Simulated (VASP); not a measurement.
# SiNi3 (P4/mmm) in VASP: single point with PBE

Aim: the single point of SiNi3 with PBE.

Everything below comes from runs of VASP 6.6.1. Logs are shortened: lines on timing, memory, paths and dates and some standing lists are left out, and cuts for length are marked.

## Step 1: The cell of the first run

Symmetry: P4/mmm, No. 123, tetragonal system. Conventional cell: a = 3.664 Å, b = 3.664 Å, c = 3.412 Å, α = 90.00°, β = 90.00°, γ = 90.00°. Si (site symmetry 4/mmm) has 12 Ni at 2.50 to 2.59 Å and 2 Si at 3.41 Å within 3.5 Å. Ni (site symmetry mmm) has 4 Si at 2.50 Å and 10 Ni at 2.50 to 3.41 Å within 3.5 Å. Within 3.5 Å of Ni (site symmetry 4/mmm) lie 10 Ni at 2.50 to 3.41 Å and 4 Si at 2.59 Å.

## Step 2: Single point, PBE (biaxial strain in the a-b plane: +4.5 %)

File INCAR:

```
  PREC = Accurate
  ENCUT = 520
  EDIFF = 1E-6
  ISMEAR = 0
  SIGMA = 0.1
  LREAL = F
  LASPH = T
  NELM = 60
  ALGO = Fast
  ISIF = 2
  LWAVE = F
  LCHARG = F
  GGA = PE
  NBANDS = 25
```

File KPOINTS:

```
regular mesh
0
Gamma
  14 14 14
```

File POSCAR:

```
SiNi3
1.0
    3.6640413324      0.0000000000      0.0000000000
    0.0000000000      3.6640413324      0.0000000000
    0.0000000000      0.0000000000      3.4115906377
Si Ni
1 3
Direct
    0.0000000000      0.0000000000      0.0000000000
    0.0000000000      0.5000000000      0.5000000000
    0.5000000000      0.0000000000      0.5000000000
    0.5000000000      0.5000000000      0.0000000000
```

Potentials or basis: VASP PAW PBE potentials, release 64 (Si, Ni).

Started as:

```sh
> cat potpaw_PBE.64/Si/POTCAR potpaw_PBE.64/Ni/POTCAR > POTCAR
> mpirun -np 1 vasp_std > vasp.out
```

OUTCAR:

```text
PREC = Accurate
   ENCUT = 520
   EDIFF = 1E-6
   ISMEAR = 0
   LREAL = F
   LASPH = T
   NELM = 60
   ISIF = 2
   GGA = PE

 ion  position               nearest neighbor table
   1  0.000  0.000  0.000-   2 2.50   3 2.50   2 2.50   3 2.50   2 2.50   2 2.50   3 2.50   3 2.50
                             4 2.59   4 2.59   4 2.59   4 2.59
   2  0.000  0.500  0.500-   1 2.50   4 2.50   1 2.50   4 2.50   1 2.50   1 2.50   4 2.50   4 2.50
                             3 2.59   3 2.59   3 2.59   3 2.59
   3  0.500  0.000  0.500-   1 2.50   4 2.50   1 2.50   4 2.50   4 2.50   4 2.50   1 2.50   1 2.50
                             2 2.59   2 2.59   2 2.59   2 2.59
   4  0.500  0.500  0.000-   2 2.50   3 2.50   2 2.50   3 2.50   3 2.50   3 2.50   2 2.50   2 2.50
                             1 2.59   1 2.59   1 2.59   1 2.59

  LATTYP: Found a simple tetragonal cell.
 ALAT       =     3.6640413324
 C/A-ratio  =     0.9311004785

  Lattice vectors:

 A1 = (   3.6640413324,   0.0000000000,   0.0000000000)
 A2 = (   0.0000000000,   3.6640413324,   0.0000000000)
 A3 = (   0.0000000000,   0.0000000000,   3.4115906377)

Analysis of symmetry for initial positions (statically):
=====================================================================
 Subroutine PRICEL returns:
 Original cell was already a primitive cell.

 Routine SETGRP: Setting up the symmetry group for a
 simple tetragonal supercell.

 Subroutine GETGRP returns: Found 16 space group operations
 (whereof 16 operations were pure point group operations)
 out of a pool of 16 trial point group operations.

The static configuration has the point symmetry D_4h.

Analysis of symmetry for dynamics (positions and initial velocities):
=====================================================================
 Subroutine PRICEL returns:
 Original cell was already a primitive cell.

 Routine SETGRP: Setting up the symmetry group for a
 simple tetragonal supercell.

 Subroutine GETGRP returns: Found 16 space group operations
 (whereof 16 operations were pure point group operations)
 out of a pool of 16 trial point group operations.

The dynamic configuration has the point symmetry D_4h.

 Subroutine INISYM returns: Found 16 space group operations
 (whereof 16 operations are pure point group operations),
 and found     1 'primitive' translations

----------------------------------------------------------------------------------------

                                     Primitive cell

  volume of cell :      45.8013

  direct lattice vectors                    reciprocal lattice vectors
     3.664041332  0.000000000  0.000000000     0.272922685  0.000000000  0.000000000
     0.000000000  3.664041332  0.000000000     0.000000000  0.272922685  0.000000000
     0.000000000  0.000000000  3.411590638     0.000000000  0.000000000  0.293118403

  length of vectors
     3.664041332  3.664041332  3.411590638     0.272922685  0.272922685  0.293118403

  position of ions in fractional coordinates (direct lattice)
     0.000000000  0.000000000  0.000000000
     0.000000000  0.500000000  0.500000000
     0.500000000  0.000000000  0.500000000
     0.500000000  0.500000000  0.000000000

  ion indices of the primitive-cell ions
   primitive index   ion index
                 1           1
                 2           2
                 3           3
                 4           4

----------------------------------------------------------------------------------------

 KPOINTS: regular mesh

Automatic generation of k-mesh.
 Grid dimensions read from file:
 generate k-points for:   14   14   14

 Generating k-lattice:

  Cartesian coordinates                     Fractional coordinates (reciprocal lattice)
     0.019494478  0.000000000  0.000000000     0.071428571  0.000000000  0.000000000
     0.000000000  0.019494478  0.000000000     0.000000000  0.071428571  0.000000000
     0.000000000  0.000000000  0.020937029     0.000000000  0.000000000  0.071428571

  Length of vectors
     0.019494478  0.019494478  0.020937029

  Shift w.r.t. Gamma in fractional coordinates (k-lattice)
     0.000000000  0.000000000  0.000000000

 Subroutine IBZKPT returns following result:
 ===========================================

 Found    288 irreducible k-points:

 Following reciprocal coordinates:
            Coordinates               Weight
  0.000000  0.000000  0.000000      1.000000
  0.071429  0.000000  0.000000      4.000000
  0.142857  0.000000  0.000000      4.000000
  0.214286  0.000000  0.000000      4.000000
  0.285714  0.000000  0.000000      4.000000
  0.357143  0.000000  0.000000      4.000000
[... 16 lines left out ...]
  0.285714  0.214286  0.000000      8.000000
  0.357143  0.214286  0.000000      8.000000
 [... further k-points ...]
   k-points           NKPTS =    288   k-points in BZ     NKDIM =    288   number of bands    NBANDS=     25
   number of dos      NEDOS =    301   number of ions     NIONS =      4
   total plane-waves  NPLWV =  21952
   dimension x,y,z NGX =    28 NGY =   28 NGZ =   28
   dimension x,y,z NGXF=    56 NGYF=   56 NGZF=   56
   ions per type =               1   3
   NGX,Y,Z   is equivalent  to a cutoff of  12.70, 12.70, 13.64 a.u.
   NGXF,Y,Z  is equivalent  to a cutoff of  25.41, 25.41, 27.29 a.u.
 SYSTEM =  unknown system
   PREC   = accura    normal or accurate (medium, high low for compatibility)
   ISTART =      0    job   : 0-new  1-cont  2-samecut
   ICHARG =      2    charge: 1-file 2-atom 10-const
   ISPIN  =      1    spin polarized calculation?
   LNONCOLLINEAR =      F non collinear calculations
   LSORBIT =      F    spin-orbit coupling
   LASPH  =      T    aspherical Exc in radial PAW
   ENCUT  =  520.0 eV  38.22 Ry    6.18 a.u.   6.81  6.81  6.34*2*pi/ulx,y,z
   NELM   =     60;   NELMIN=  2; NELMDL= -5     # of ELM steps
   EDIFF  = 0.1E-05   stopping-criterion for ELM
   LREAL  =      F    real-space projection
   EDIFFG = 0.1E-04   stopping-criterion for IOM
   NSW    =      0    number of steps for IOM
   IBRION =     -1    ionic relax: 0-MD 1-quasi-New 2-CG
   NFREE  =      0    steps in history (QN), initial steepest desc. (CG)
   ISIF   =      2    stress and relaxation
   ISYM   =      2    0-nonsym 1-usesym 2-fastsym
   POTIM  = 0.5000    time-step for ionic-motion
   TEBEG  =    0.0;   TEEND  =   0.0 temperature during run
   PSTRESS=    0.0 pullay stress
   NELECT =      34.0000    total number of electrons
   NUPDOWN=      -1.0000    fix difference up-down
   EMIN   =  10.00;   EMAX   =-10.00  energy-range for DOS
   EFERMI =   0.00;   METHOD = LEGACY
   ISMEAR =     0;   SIGMA  =   0.10  broadening in eV -4-tet -1-fermi 0-gaus
   EFERMI_NEDOS =   21; number of points for ismear=-14 and -15
   IALGO  =     68    algorithm
   IMIX   =      4    mixing-type and parameters
     AMIX     =   0.40;   BMIX     =  1.00
     AMIX_MAG =   1.60;   BMIX_MAG =  1.00
  volume/ion in A,a.u.               =      11.45        77.27
  Fermi-wavevector in a.u.,A,eV,Ry     =   1.482320  2.801178 29.895702  2.197272
  Thomas-Fermi vector in A             =   2.596121
   LORBIT       =      0    0 simple, 1 ext, 2 COOP (PROOUT), +10 PAW based schemes
   GGA     = PE    functional components
   LHFCALC =     F    Hartree Fock is set to
   AEXX    =    0.0000 exact exchange contribution
   IVDW    =     0    specifies the selected vdW correction
   LEPSILON=     F    determine dielectric tensor
   LRPA    =     F    only Hartree local field effects (RPA)
 non-spin polarized calculation
 RMM-DIIS sequential band-by-band and
 Gauss-broadening in eV      SIGMA  =   0.10
  energy-cutoff  :      520.00
  volume of cell :       45.80
 maximum number of plane-waves:      1253
 NGX is ok and might be reduce to    28

 number of electron      34.0000001 magnetization

 Free energy of the ion-electron system (eV)
  ---------------------------------------------------
  ext. energy  EPLUGINS =         0.00000000
  ---------------------------------------------------
  free energy    TOTEN  =       -23.53066928 eV

  energy without entropy =      -23.52170473  energy(sigma->0) =      -23.52618701

 E-fermi :   9.7908     XC(G=0): -12.7664

 val. band max:        9.7904106458   @ k =   0.4286   0.0714   0.0714
 cond. band min:       9.7908475955   @ k =   0.5000   0.0714   0.0714
 fundamental gap:      0.0004369497
 Fermi energy:         9.7908092808

 k-point     1 :       0.0000    0.0000    0.0000
  band No.  band energies     occupation
      1      -1.6928      2.00000
      2       5.2563      2.00000
      3       6.0362      2.00000
      4       6.1172      2.00000
      5       6.4974      2.00000
      6       6.6043      2.00000
[... 17 lines left out ...]
     24      19.5186      0.00000
     25      20.3989      0.00000

 k-point     2 :       0.0714    0.0000    0.0000
  band No.  band energies     occupation
      1      -1.6394      2.00000
      2       5.2528      2.00000
      3       5.9573      2.00000
      4       6.1403      2.00000
      5       6.4862      2.00000
      6       6.6089      2.00000
[... 17 lines left out ...]
     24      19.3852      0.00000
     25      20.2283      0.00000

 k-point     3 :       0.1429    0.0000    0.0000
  band No.  band energies     occupation
      1      -1.4809      2.00000
      2       5.1405      2.00000
      3       5.7741      2.00000
      4       6.2416      2.00000
      5       6.4522      2.00000
      6       6.6199      2.00000
[... 17 lines left out ...]
     24      19.0836      0.00000
     25      19.6552      0.00000

 k-point     4 :       0.2143    0.0000    0.0000
  band No.  band energies     occupation
      1      -1.2234      2.00000
      2       4.6717      2.00000
      3       5.7615      2.00000
      4       6.3976      2.00000
      5       6.4068      2.00000
      6       6.6295      2.00000
[... 17 lines left out ...]
     24      18.7770      0.00000
     25      18.9162      0.00000

 k-point     5 :       0.2857    0.0000    0.0000
  band No.  band energies     occupation
      1      -0.8802      2.00000
      2       3.9727      2.00000
      3       5.8884      2.00000
      4       6.3311      2.00000
      5       6.6157      2.00000
      6       6.6291      2.00000
[... 17 lines left out ...]
     24      17.8058      0.00000
     25      19.4753      0.00000

 k-point     6 :       0.3571    0.0000    0.0000
  band No.  band energies     occupation
      1      -0.4818      2.00000
      2       3.2495      2.00000
      3       6.0458      2.00000
      4       6.2679      2.00000
      5       6.6172      2.00000
      6       6.8375      2.00000
[... 17 lines left out ...]
     24      17.1165      0.00000
     25      20.5061      0.00000
[... 393 lines left out ...]
 k-point    21 :       0.5000    0.1429    0.0000
  band No.  band energies     occupation
      1       0.2444      2.00000
      2       2.6014      2.00000
      3       5.8219      2.00000
      4       6.3044      2.00000
      5       6.5331      2.00000
      6       7.0362      2.00000
[... 17 lines left out ...]
     24      18.4030      0.00000
     25      21.0951      0.00000

 k-point    22 :       0.2143    0.2143    0.0000
  band No.  band energies     occupation
      1      -0.7705      2.00000
      2       4.8328      2.00000
      3       5.0974      2.00000
      4       6.1499      2.00000
      5       6.5307      2.00000
      6       6.6327      2.00000
[... 17 lines left out ...]
     24      18.9876      0.00000
     25      20.0043      0.00000

 k-point    23 :       0.2857    0.2143    0.0000
  band No.  band energies     occupation
      1      -0.4412      2.00000
      2       4.2826      2.00000
      3       5.1436      2.00000
      4       6.2210      2.00000
      5       6.5080      2.00000
      6       6.7491      2.00000
[... 17 lines left out ...]
     24      18.3555      0.00000
     25      19.9508      0.00000

 k-point    24 :       0.3571    0.2143    0.0000
  band No.  band energies     occupation
      1      -0.0623      2.00000
      2       3.6148      2.00000
      3       5.2808      2.00000
      4       6.2952      2.00000
      5       6.4894      2.00000
      6       6.9198      2.00000
[... 17 lines left out ...]
     24      19.0265      0.00000
     25      20.2466      0.00000

 [... further k-points ...]

------------------------ aborting loop because EDIFF is reached ----------------------------------------

  FORCE on cell =-STRESS in cart. coord.  units (eV):
  Direction    XX          YY          ZZ          XY          YZ          ZX
  --------------------------------------------------------------------------------------
  -------------------------------------------------------------------------------------
  Total       -3.8093864     -3.8093864     -1.5856101      0.0000000      0.0000000      0.0000000
  in kB     -133.2563652   -133.2563652    -55.4663203      0.0000000      0.0000000      0.0000000
  external PRESSURE =    -107.3263502 kB  Pullay stress =       0.0000000 kB

 VOLUME and BASIS-vectors are now :
 -----------------------------------------------------------------------------
  energy-cutoff  :      520.00
  volume of cell :       45.80
      direct lattice vectors                 reciprocal lattice vectors
     3.664041332  0.000000000  0.000000000     0.272922685  0.000000000  0.000000000
     0.000000000  3.664041332  0.000000000     0.000000000  0.272922685  0.000000000
     0.000000000  0.000000000  3.411590638     0.000000000  0.000000000  0.293118403

 POSITION                                       TOTAL-FORCE (eV/Angst)
 -----------------------------------------------------------------------------------
      0.00000      0.00000      0.00000         0.000000      0.000000      0.000000
      0.00000      1.83202      1.70580         0.000000      0.000000      0.000000
      1.83202      0.00000      1.70580         0.000000      0.000000      0.000000
      1.83202      1.83202      0.00000         0.000000      0.000000      0.000000
 -----------------------------------------------------------------------------------
    total drift:                                0.000000      0.000000      0.000000

  FREE ENERGIE OF THE ION-ELECTRON SYSTEM (eV)
  ---------------------------------------------------
  free  energy   TOTEN  =       -23.5306692768 eV

  energy  without entropy=      -23.5217047339  energy(sigma->0) =      -23.52618701
```

Run time: 4.4 min. Hardware: 1 thread of Intel Xeon Platinum 8259CL at 2.50GHz (Skylake/Cascade Lake), shared host; peak memory 0.37 GiB.

What came out:

```
Free energy            : -23.5307 eV
Pressure               : -10.7 GPa
Band gap on the k mesh : zero (bands 17 and 18 overlap by 0.36 eV)
```

Stress tensor (GPa, compression positive):
```
-13.33   0.00   0.00
  0.00 -13.33   0.00
  0.00   0.00  -5.55
```

Levels at points of the mesh, in eV from the Fermi level:
| k point | band 15 | band 16 | band 17 | band 18 | band 19 | band 20 |
| --- | --- | --- | --- | --- | --- | --- |
| (0.00, 0.00, 0.00) | -0.30 | -0.18 | 0.08 | 0.10 | 0.10 | 4.09 |
| (0.50, 0.00, 0.00) | -1.07 | -0.47 | 0.10 | 2.85 | 3.73 | 4.57 |
| (0.50, 0.50, 0.00) | -1.15 | -0.98 | -0.94 | 0.41 | 0.41 | 5.55 |
| (0.00, 0.00, 0.50) | -0.97 | -0.69 | -0.18 | 3.55 | 3.55 | 4.41 |
| (0.50, 0.00, 0.50) | -0.96 | -0.95 | -0.83 | 0.64 | 0.66 | 5.07 |
| (0.50, 0.50, 0.50) | -0.98 | -0.27 | -0.26 | -0.26 | -0.10 | 0.95 |

Caveat: the cell differs from its parent crystal (biaxial strain in the a-b plane: +4.5 %); the stress differs along the axes, from -13 to -6 GPa. Spin polarisation is off, so any magnetic state and its effect on volume and gap are missing.
